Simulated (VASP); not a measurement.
Set up this calculation in VASP 6.6.1, as the native input.

```
Task                   : single point
Functional             : PBEsol
Potentials or basis    : VASP PAW PBE potentials, release 64 (Zr_sv, S)
Cutoff                 : 520 eV
k mesh                 : 12 × 12 × 12
Occupations            : gaussian, width 0.15 eV
Spin                   : no spin polarisation
Dipole correction      : no
Further INCAR settings : ALGO = Normal; EDIFF = 1e-06; NBANDS = 32
```

The structure of Zr3S2 lies in POSCAR:

```
Zr3S2
1.0
    2.7213442956      1.5711688616      3.5205651416
   -2.7213442956      1.5711688616      3.5205651416
    0.0000000000     -3.1423377232      3.5205651416
Zr S
3 2
Direct
    0.1618381745      0.8381618255      0.5000000000
    0.5000000000      0.1618381745      0.8381618255
    0.8381618255      0.5000000000      0.1618381745
    0.3349612447      0.3349612447      0.3349612447
    0.6650387553      0.6650387553      0.6650387553
```

This cell differs from its parent crystal: strain -0.050 along x and y, +0.025 along z.

The input as run:

INCAR

```
SYSTEM = Zr3S2
PREC = Accurate
ENCUT = 520
EDIFF = 1E-6
ISMEAR = 0
SIGMA = 0.15
LREAL = .False.
LASPH = .True.
NELM = 60
ALGO = Normal
ISIF = 2
LWAVE = .False.
LCHARG = .False.
GGA = PS
NBANDS = 32
```

KPOINTS

```
Automatic mesh
0
Gamma
  12 12 12
  0 0 0
```

Potentials or basis: VASP PAW PBE potentials, release 64 (Zr_sv, S).

Command:

```bash
$ cat potpaw_PBE.64/Zr_sv/POTCAR potpaw_PBE.64/S/POTCAR > POTCAR
$ mpirun -np 1 vasp_std > vasp.out
```

It gave:

The pressure is 11.5 GPa. The largest force is 0.336 eV/Å and the band gap on the k mesh is zero (bands 24 and 25 overlap by 0.52 eV).

Caveat: the cell differs from its parent crystal (strain -0.050 along x and y, +0.025 along z); the stress differs along the axes, from 6 to 14 GPa; the PAW data sets were made with another functional, which shifts forces and pressure a little.

Run time: 4.9 min on 1 thread of AMD EPYC 9R45 96-Core Processor (Zen 5) (shared host), peak memory 0.49 GiB.
